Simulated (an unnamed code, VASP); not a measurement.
## Two plane-wave programs on NaBe5H

INCAR

```
SYSTEM = NaBe5H
  PREC = Accurate
  ENCUT = 1130
  EDIFF = 1E-6
  ISMEAR = 0
  SIGMA = 0.1
  LREAL = .FALSE.
  LASPH = .TRUE.
  NELM = 120
  ALGO = Normal
  ISIF = 2
  LWAVE = .FALSE.
  LCHARG = .FALSE.
  GGA = PE
  NBANDS = 19
  GGA_COMPAT = .FALSE.
```

KPOINTS

```
regular mesh
0
G
  6 6 4
  0 0 0
```

POSCAR

```
NaBe5H
1.0
    3.9669567400      0.0000000000      0.0000000000
   -1.9834783700      3.4354853100      0.0000000000
    0.0000000000      0.0000000000      5.8325664900
Na Be H
1 5 1
Direct
    0.0000000000      0.0000000000      0.5000000000
    0.5000000000      0.0000000000      0.5000000000
    0.0000000000      0.5000000000      0.5000000000
    0.5000000000      0.5000000000      0.5000000000
    0.0000000000      0.0000000000      0.1724799600
    0.0000000000      0.0000000000      0.8275200400
    0.0000000000      0.0000000000      0.0000000000
```

Input for the unnamed code:

```yaml
crystal:
  lattice:
    - [3.96695674, 0.0, 0.0]
    - [-1.98347837, 3.43548531, 0.0]
    - [0.0, 0.0, 5.83256649]
  atoms:
    - { symbol: Na, position: [0.0, 0.0, 0.5] }
    - { symbol: Be, position: [0.5, 0.0, 0.5] }
    - { symbol: Be, position: [0.0, 0.5, 0.5] }
    - { symbol: Be, position: [0.5, 0.5, 0.5] }
    - { symbol: Be, position: [0.0, 0.0, 0.17247996] }
    - { symbol: Be, position: [0.0, 0.0, 0.82752004] }
    - { symbol: H, position: [0.0, 0.0, 0.0] }
basis:
  ecutwfc: 420
kpoints:
  mp_grid: { grid: [6, 6, 4] }
hamiltonian:
  xc: pbe
scf:
  occupations: { method: gaussian, width: 0.1 }
  lower_state_search: "off"
output:
  forces: true
  stress: true
  eigenvalues: true
```

Alike in both runs: task single point; functional PBE; k mesh 6 × 6 × 4; occupations gaussian, width 0.1 eV; no spin polarisation.

|  | VASP | unnamed code |
| --- | --- | --- |
| version | VASP 6.6.1 | unnamed code |
| potentials or method | VASP PAW PBE potentials, release 64 (Na_sv, Be, H) | scalar-relativistic, plane waves, PAW |
| plane-wave cutoff (eV) | 1130 | 420 |
| valence electrons in the cell | 20 | 20 |

The unnamed code gave:

| Item | Value |
| --- | --- |
| gap on the k mesh at the Fermi level (eV) | none |
| rms of the force components (eV/Å) | 2.276 |

Which values does VASP return?

gap on the k mesh at the Fermi level (eV): none; rms of the force components (eV/Å): 2.214.

Atom by atom the forces differ by 0.062 eV/Å (rms over components). A gap of «none» marks a metal or a gap that the smearing closes. The functional is the same, so the differences come from potentials, cutoffs and numerics.

Cost of the runs:

|  | unnamed code | VASP |
| --- | --- | --- |
| wall time | 4.1 s | not given |
| run on | 1 thread | 1 core |
| processor | Arm Neoverse N1 | Intel Xeon 6975P-C (Granite Rapids) |
| launch command | `dft run input.yaml --threads 1 --pin off --max-ram 2048MiB --backend cpu --events-out ev --progress --plain --runs-dir out` | `mpirun -np 1 vasp_std > vasp.out` |

Each run was timed once on a shared host, so it is rough. A time includes anything else that the run computed. The unnamed code was a development build. These times show the scale of the cost.
